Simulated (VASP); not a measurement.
# K7F8 (a cell with a defect) in VASP: single point with PBE

Aim: the single point of K7F8 (a cell with a defect) with PBE.

All numbers are computed with VASP 6.6.1; they aren't measurements. Logs are shortened: lines on timing, memory, paths and dates and some standing lists are left out, and cuts for length are marked.

### Step 1. The cell of the first run

The cell holds a defect, 15 atoms: a = 7.664 Å, b = 7.664 Å, c = 7.664 Å, α = 60.00°, β = 60.00°, γ = 60.00°.

### Step 2. Single point, PBE

Input file INCAR:

```
SYSTEM = K7F8
ALGO = Normal
EDIFF = 1E-6
ENCUT = 520
GGA = PE
GGA_COMPAT = .FALSE.
ISIF = 2
ISMEAR = 0
LASPH = .TRUE.
LCHARG = .FALSE.
LREAL = .FALSE.
LWAVE = .FALSE.
NBANDS = 72
NELECT = 120.0
NELM = 120
PREC = Accurate
SIGMA = 0.05
```

Input file KPOINTS:

```
k-points
0
G
  4 4 4
  0 0 0
```

Input file POSCAR:

```
K7F8
1.0
    0.0000000000      5.4191884945     -5.4191884945
    5.4191884945      5.4191884945      0.0000000000
    5.4191884945      0.0000000000     -5.4191884945
K F
7 8
Direct
    0.4999999544     -0.3405624296      0.0000000000
    1.0359417292      0.4821815116     -0.0043588630
    0.9640582728      0.0137643302      0.0043588630
    0.4956411837      0.4821814193      0.5359416826
    0.5043587251      0.0137644225      0.4640582262
    1.0000000010      0.4911668053      0.5000000466
    1.0000000010      0.0115889123      0.5000000466
    0.2025861439      0.7537509544      0.2974138105
    0.2352668672      0.2548838265      0.2647330872
    0.7519835311      0.7273213515      0.2519833922
    0.7393597776      0.2789915873      0.2393598232
    0.2606402234      0.7577111415      0.7606401778
    0.2480165621      0.2312882272      0.7480165165
    0.7974139494      0.7537509544      0.7025860982
    0.7647331338      0.2548837342      0.7352669139
```

Potentials or basis: VASP PAW PBE potentials, release 64 (K_sv, F).

Command:

```sh
cat potpaw_PBE.64/K_sv/POTCAR potpaw_PBE.64/F/POTCAR > POTCAR
mpirun -np 1 vasp_std > vasp.out
```

OUTCAR:

```text
SYSTEM = K7F8
   EDIFF = 1E-6
   ENCUT = 520
   GGA = PE
   ISIF = 2
   ISMEAR = 0
   LASPH = .TRUE.
   LREAL = .FALSE.
   NELECT = 120.0
   NELM = 120
   PREC = Accurate

 ion  position               nearest neighbor table
   1  0.500  0.659  0.000-   8 2.39  14 2.39  12 2.81  11 2.81   3 3.61   4 3.61   2 3.61   5 3.61

   2  0.036  0.482  0.996-   9 2.55  13 2.72  12 2.72  10 2.73  11 2.73   4 3.52   1 3.61   7 3.74
                             6 3.77
   3  0.964  0.014  0.004-  15 2.55  10 2.72  11 2.72  13 2.73  12 2.73   5 3.52   1 3.61   7 3.74
                             6 3.77
   4  0.496  0.482  0.536-  15 2.55  13 2.72  12 2.72  10 2.73  11 2.73   2 3.52   1 3.61   7 3.74
                             6 3.77
   5  0.504  0.014  0.464-   9 2.55  10 2.72  11 2.72  13 2.73  12 2.73   3 3.52   1 3.61   7 3.74
                             6 3.77
   6  0.000  0.491  0.500-  14 2.54   8 2.54   9 2.56  15 2.56  13 2.69  10 2.69   7 3.68   5 3.77
                             3 3.77   4 3.77   2 3.77
   7  0.000  0.012  0.500-  14 2.51   8 2.51  15 2.59   9 2.59  12 2.83  11 2.83   6 3.68   5 3.74
                             4 3.74   3 3.74   2 3.74
   8  0.203  0.754  0.297-   1 2.39   7 2.51   6 2.54
   9  0.235  0.255  0.265-   5 2.55   2 2.55   6 2.56   7 2.59
  10  0.752  0.727  0.252-   6 2.69   3 2.72   5 2.72   2 2.73   4 2.73
  11  0.739  0.279  0.239-   3 2.72   5 2.72   4 2.73   2 2.73   1 2.81   7 2.83
  12  0.261  0.758  0.761-   2 2.72   4 2.72   5 2.73   3 2.73   1 2.81   7 2.83
  13  0.248  0.231  0.748-   6 2.69   4 2.72   2 2.72   5 2.73   3 2.73
  14  0.797  0.754  0.703-   1 2.39   7 2.51   6 2.54
  15  0.765  0.255  0.735-   3 2.55   4 2.55   6 2.56   7 2.59

  LATTYP: Found a face centered cubic cell.
 ALAT       =    10.8383769890

  Lattice vectors:

 A1 = (   0.0000000000,   5.4191884945,  -5.4191884945)
 A2 = (   5.4191884945,   5.4191884945,   0.0000000000)
 A3 = (   5.4191884945,   0.0000000000,  -5.4191884945)

Analysis of symmetry for initial positions (statically):
=====================================================================
 Subroutine PRICEL returns:
 Original cell was already a primitive cell.

 Routine SETGRP: Setting up the symmetry group for a
 face centered cubic supercell.

 Subroutine GETGRP returns: Found  4 space group operations
 (whereof  1 operations were pure point group operations)
 out of a pool of 48 trial point group operations.

The static configuration has the point symmetry C_1 .
[... 149 lines left out ...]
   ISMEAR =     0;   SIGMA  =   0.05  broadening in eV -4-tet -1-fermi 0-gaus
   EFERMI_NEDOS =   21; number of points for ismear=-14 and -15
   IALGO  =     38    algorithm
   IMIX   =      4    mixing-type and parameters
     AMIX     =   0.40;   BMIX     =  1.00
     AMIX_MAG =   1.60;   BMIX_MAG =  1.00
  volume/ion in A,a.u.               =      21.22       143.20
  Fermi-wavevector in a.u.,A,eV,Ry     =   1.182654  2.234892 19.030063  1.398670
  Thomas-Fermi vector in A             =   2.318904
   LORBIT       =      0    0 simple, 1 ext, 2 COOP (PROOUT), +10 PAW based schemes
   GGA     = PE    functional components
   LHFCALC =     F    Hartree Fock is set to
   AEXX    =    0.0000 exact exchange contribution
   IVDW    =     0    specifies the selected vdW correction
   LEPSILON=     F    determine dielectric tensor
   LRPA    =     F    only Hartree local field effects (RPA)
 non-spin polarized calculation
 Gauss-broadening in eV      SIGMA  =   0.05
  energy-cutoff  :      520.00
  volume of cell :      318.30
 maximum number of plane-waves:      8616
 NGX is ok and might be reduce to    60

 number of electron     120.0000023 magnetization

 Free energy of the ion-electron system (eV)
  ---------------------------------------------------
  ext. energy  EPLUGINS =         0.00000000
  ---------------------------------------------------
  free energy    TOTEN  =       -62.41484369 eV

  energy without entropy =      -62.41484369  energy(sigma->0) =      -62.41484369

 E-fermi :  -2.7663     XC(G=0):  -7.8537

 val. band max:       -3.0566765280   @ k =   0.0000   0.5000   0.0000
 cond. band min:       2.4818114717   @ k =   0.0000   0.0000   0.0000
 fundamental gap:      5.5384879997
 Fermi energy:        -2.7662900731

 k-point     1 :       0.0000    0.0000    0.0000
  band No.  band energies     occupation
      1     -29.9022      2.00000
      2     -29.8109      2.00000
      3     -29.7879      2.00000
      4     -29.7776      2.00000
      5     -29.7626      2.00000
      6     -29.2911      2.00000
[... 1339 lines left out ...]
     71       6.2400      0.00000
     72       6.4314      0.00000

------------------------ aborting loop because EDIFF is reached ----------------------------------------

  FORCE on cell =-STRESS in cart. coord.  units (eV):
  Direction    XX          YY          ZZ          XY          YZ          ZX
  --------------------------------------------------------------------------------------
  -------------------------------------------------------------------------------------
  Total        5.4363257      5.4363257      2.1598469     -1.6359939      0.0000000     -0.0000000
  in kB       27.3642332     27.3642332     10.8717832     -8.2349222      0.0000000     -0.0000000
  external PRESSURE =      21.8667499 kB  Pullay stress =       0.0000000 kB

 VOLUME and BASIS-vectors are now :
 -----------------------------------------------------------------------------
  energy-cutoff  :      520.00
  volume of cell :      318.30
      direct lattice vectors                 reciprocal lattice vectors
     0.000000000  5.419188495 -5.419188495    -0.092264737  0.092264737 -0.092264737
     5.419188495  5.419188495  0.000000000     0.092264737  0.092264737  0.092264737
     5.419188495  0.000000000 -5.419188495     0.092264737 -0.092264737 -0.092264737

 POSITION                                       TOTAL-FORCE (eV/Angst)
 -----------------------------------------------------------------------------------
      3.57362      6.28321     -2.70959        -0.321129     -0.321129     -0.000000
      8.00860      2.80781     -5.59034         0.019937      0.003746      0.029414
      0.09821      5.29900     -5.24804         0.003746      0.019937     -0.029414
      5.51740      5.29900     -5.59034         0.003746      0.019937      0.029414
      2.58941      2.80781     -5.24803         0.019937      0.003746     -0.029414
      5.37132      2.66173     -2.70959         0.021131      0.021131     -0.000000
      2.77240      0.06280     -2.70959         0.038022      0.038022     -0.000000
      5.69646      5.18257     -2.70959         0.025651      0.048052     -0.000000
      2.81590      2.65622     -2.70959         0.021930      0.060525     -0.000000
      5.30704      8.01663     -5.44069         0.021491      0.021491     -0.058641
      2.80904      5.51864     -5.30387         0.007735      0.007735      0.022397
      8.22823      5.51864     -5.53451         0.007735      0.007735     -0.022397
      5.30704      2.59744     -5.39769         0.021491      0.021491      0.058641
      7.89216      8.40605     -8.12878         0.048052      0.025651     -0.000000
      5.36581      5.52550     -8.12878         0.060525      0.021930     -0.000000
 -----------------------------------------------------------------------------------
    total drift:                                0.005047     -0.004844     -0.006780

  FREE ENERGIE OF THE ION-ELECTRON SYSTEM (eV)
  ---------------------------------------------------
  free  energy   TOTEN  =       -62.4148436927 eV

  energy  without entropy=      -62.4148436927  energy(sigma->0) =      -62.41484369
```

Run time: 13 min. Hardware: 1 thread of Oxide Virtual Turin-like, shared host; peak memory 0.62 GiB.

Results:

```
Free energy   : -62.4148 eV
Largest force : 0.454 eV/Å
```

Forces on the atoms (eV/Å):
```
K   -0.321 -0.321  0.000
K    0.020  0.004  0.029
K    0.004  0.020 -0.029
K    0.004  0.020  0.029
K    0.020  0.004 -0.029
K    0.021  0.021  0.000
K    0.038  0.038  0.000
F    0.026  0.048  0.000
F    0.022  0.061  0.000
F    0.021  0.021 -0.059
F    0.008  0.008  0.022
F    0.008  0.008 -0.022
F    0.021  0.021  0.059
F    0.048  0.026  0.000
F    0.061  0.022  0.000
```

Caveat: the cell carries a net charge on a neutralising background, which shifts energy and pressure; the cell is charged against a uniform background, so pressure and absolute levels hang on convention.
